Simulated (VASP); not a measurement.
A run of VASP 6.6.1:

Contents of INCAR:

```
SYSTEM = Ti4Ge3
PREC = Accurate
ENCUT = 500
EDIFF = 1E-6
ISMEAR = 0
SIGMA = 0.2
LREAL = .FALSE.
LASPH = .TRUE.
NELM = 120
ALGO = Normal
ISIF = 2
LWAVE = .FALSE.
LCHARG = .FALSE.
GGA = PE
NBANDS = 54
GGA_COMPAT = .FALSE.
```

KPOINTS

```
regular mesh
0
G
  4 4 3
  0 0 0
```

Contents of POSCAR:

```
Ti4Ge3
1.0
    5.2492620329     -0.0000000028      0.0000000000
   -2.6246310141      4.5459942730      0.0000000000
    0.0000000000      0.0000000000      4.7196049796
Ti Ge
4 3
Direct
    0.0000000000      0.0000000000      0.2673146331
    0.0000000000      0.0000000000      0.7326853669
    0.3333333333      0.6666666667      0.5000000000
    0.6666666667      0.3333333333      0.5000000000
    0.0000000000      0.5000000000      0.0000000000
    0.5000000000      0.0000000000      0.0000000000
    0.5000000000      0.5000000000      0.0000000000
```

Potentials or basis: VASP PAW PBE potentials, release 64 (Ti_sv, Ge_d).

Launch:

```console
$ cat potpaw_PBE.64/Ti_sv/POTCAR potpaw_PBE.64/Ge_d/POTCAR > POTCAR
$ mpirun -np 1 vasp_std > vasp.out
```

Hardware: 1 thread of Intel Xeon 8481C (shared host).

Problem. Estimate the wall time of this run.

Solution. Run time: 56 s on 1 thread of Intel Xeon 8481C, with other jobs on the host, peak memory 0.23 GiB. Counts: scf iterations 16, k points 8.
